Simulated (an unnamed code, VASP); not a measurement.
Mg2C: VASP beside the unnamed code

```
C Mg
1.0
     0.00000    2.71094    2.71094
     2.58543    0.00000    2.71094
     2.58543    2.71094    0.00000
C Mg
1 2
Direct
  0.00000 0.00000 0.00000
  0.25000 0.25000 0.25000
  0.75000 0.75000 0.75000
```

Change from the starting cell: uniaxial_x strain -4.6%.

Alike in both runs: task single point; functional HSE06; k mesh 6 × 6 × 6; no spin polarisation.

|  | VASP | unnamed code |
| --- | --- | --- |
| version | VASP 6.6.1 | unnamed code |
| potentials or method | VASP PAW PBE potentials, release 64 (C, Mg) | plane waves, PAW |
| plane-wave cutoff (eV) | 520 | 420 |
| occupations | gaussian, width 0.01 eV | fixed |
| valence electrons in the cell | 8 | 24 |

The unnamed code gave:

| Property | Result |
| --- | --- |
| gap on the k mesh at the Fermi level (eV) | 1.18 |
| pressure (GPa) | 4.8 |
| traceless stress, the component that is largest in VASP (GPa) | 9.99 |

**Question.** What did VASP give for the same quantities?

**Answer.** gap on the k mesh at the Fermi level (eV): 1.18; pressure (GPa): 4.6; traceless stress, the component that is largest in VASP (GPa): 10.03.

VASP's potentials hold 8 valence electrons a cell and the unnamed code's 24, so a difference there can come from the potentials and not from the codes. The unnamed code's warnings: stress exchange threshold loose, stress scf threshold loose.

Cost of the runs:

- unnamed code: 74 s of wall time on 4 threads (processor not recorded), started by `dft run input.yaml --threads 4 --pin off --max-ram 3686MiB --backend cpu --events-out ev --progress --plain --runs-dir out`.

Each run was timed once on a shared host, so it is rough. A run may also have computed things that aren't shown. The unnamed code was a development build.
